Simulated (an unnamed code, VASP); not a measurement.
Sc in VASP and in the unnamed code

File POSCAR:

```
Sc
1.0
    3.3280716152      0.0000000000      0.0000000000
   -1.6640358076      2.8821945644      0.0000000000
    0.0000000000      0.0000000000      5.2121495536
Sc
2
Direct
    0.3333333333      0.6666666667      0.2500000000
    0.6666666667      0.3333333333      0.7500000000
```

File INCAR.step1:

```
SYSTEM = Sc
ALGO = Normal
EDIFF = 1E-4
ENCUT = 520
GGA = PE
ISMEAR = 1
LASPH = .True.
LCHARG = .False.
LREAL = .False.
LWAVE = .True.
NBANDS = 18
NELM = 60
PREC = Accurate
SIGMA = 0.03
```

The input INCAR.step2:

```
SYSTEM = Sc
ALGO = Normal
EDIFF = 1E-7
ENCUT = 520
ISIF = 2
ISMEAR = 1
ISTART = 1
LASPH = .True.
LCHARG = .False.
LMIXTAU = .True.
LREAL = .False.
LWAVE = .False.
METAGGA = R2SCAN
NBANDS = 18
NELM = 60
PREC = Accurate
SIGMA = 0.03
```

The input KPOINTS:

```
k-points
0
Gamma
  11 11 6
  0 0 0
```

Input for the unnamed code:

```yaml
crystal:
  lattice:
    - [3.3280716152, 0.0, 0.0]
    - [-1.6640358076, 2.8821945644, 0.0]
    - [0.0, 0.0, 5.2121495536]
  atoms:
    - { symbol: Sc, position: [0.3333333333, 0.6666666667, 0.25] }
    - { symbol: Sc, position: [0.6666666667, 0.3333333333, 0.75] }
hamiltonian:
  xc: r2scan
  pseudopotentials:
    kind: paw
    paw:
      Sc: "pseudopotentials/Sc.paw"
basis:
  ecutwfc: 500
  fft_grid_basis: typed
kpoints:
  mp_grid: { grid: [11, 11, 6], shift: [0, 0, 0] }
magnetization:
  spin_polarized: false
scf:
  occupations: { method: methfessel_paxton, width: 0.03 }
  lower_state_search: "off"
output:
  stress: true
```

Alike in both runs: task single point; functional r2SCAN; k mesh 11 × 11 × 6; occupations methfessel-paxton of order 1, width 0.03 eV; no spin polarisation.

|  | VASP | unnamed code |
| --- | --- | --- |
| version | VASP 6.6.1 | unnamed code |
| potentials or method | VASP PAW PBE potentials, release 64 (Sc_sv) | plane waves (500 eV) with PAW, scalar-relativistic |
| plane-wave cutoff (eV) | 520 | 500 |
| valence electrons in the cell | 22 | 22 |

```tsv
	VASP	unnamed code	unnamed code less VASP
pressure (GPa)	-0.1	-0.3	-0.20
traceless stress, the component that is largest in VASP (GPa)	-0.29	-0.30	-0.012
```

VASP's potentials were made for PBE, not for r2SCAN. The functional is the same, so the differences come from potentials, cutoffs and numerics.

Time and hardware:

|  | VASP | unnamed code |
| --- | --- | --- |
| wall time | not given | 2.6 s |
| run on | 1 core | 2 threads |
| processor | Intel Xeon 6975P-C (Granite Rapids) | Arm Neoverse V2 |
| launch command | `mpirun -np 1 vasp_std > vasp.out` | `dft run input.yaml --threads 2 --pin off --max-ram 5120MiB --backend cpu --events-out ev --progress --plain --runs-dir out` |

Each run was timed once on a host shared with other jobs, which can slow it. A run may also have computed things that aren't shown. The unnamed code was a development build.
